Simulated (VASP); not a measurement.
TaC:

```
Ta C
1.0
     0.00000    2.20808    2.20808
     2.20808    0.00000    2.20808
     2.20808    2.20808    0.00000
Ta C
1 1
Direct
  0.00000 0.00000 0.00000
  0.50000 0.50000 0.50000
```

Base run:

- Program: VASP 6.6.1
- Functional: LDA
- Potentials or basis: VASP PAW LDA potentials, release 64 (Ta_pv, C)
- Cutoff: 600 eV
- k mesh: 10 × 10 × 10
- Occupations: fermi-dirac, width 0.05 eV
- Spin: no spin polarisation

Its results: band gap on the k mesh zero (an odd number of electrons rules out a gap without spin polarisation); pressure 1.1 GPa.

Q: The run is repeated on the same cell with these changes: functional from LDA to revPBE; potentials or basis from VASP PAW LDA potentials, release 64 (Ta_pv, C) to VASP PAW PBE potentials, release 64 (Ta_pv, C). What comes out?

A: Band gap on the k mesh zero (an odd number of electrons rules out a gap without spin polarisation); pressure 17.9 GPa.

Caveats: spin-orbit coupling is left out, which moves the levels of the heavy elements; the cell stands under pressure (at least some runs); the PAW data sets were made with another functional, which shifts forces and pressure a little (at least some runs).

Wall time of the runs with 2 atoms in the input: LDA single point, 11 s; revPBE single point, 12 s. They ran on one MPI rank of Intel Xeon Platinum 8488C (Sapphire Rapids). Launch command: `mpirun -np 1 vasp_std > vasp.out`. This isn't a like-for-like benchmark. The hosts were shared with other jobs.
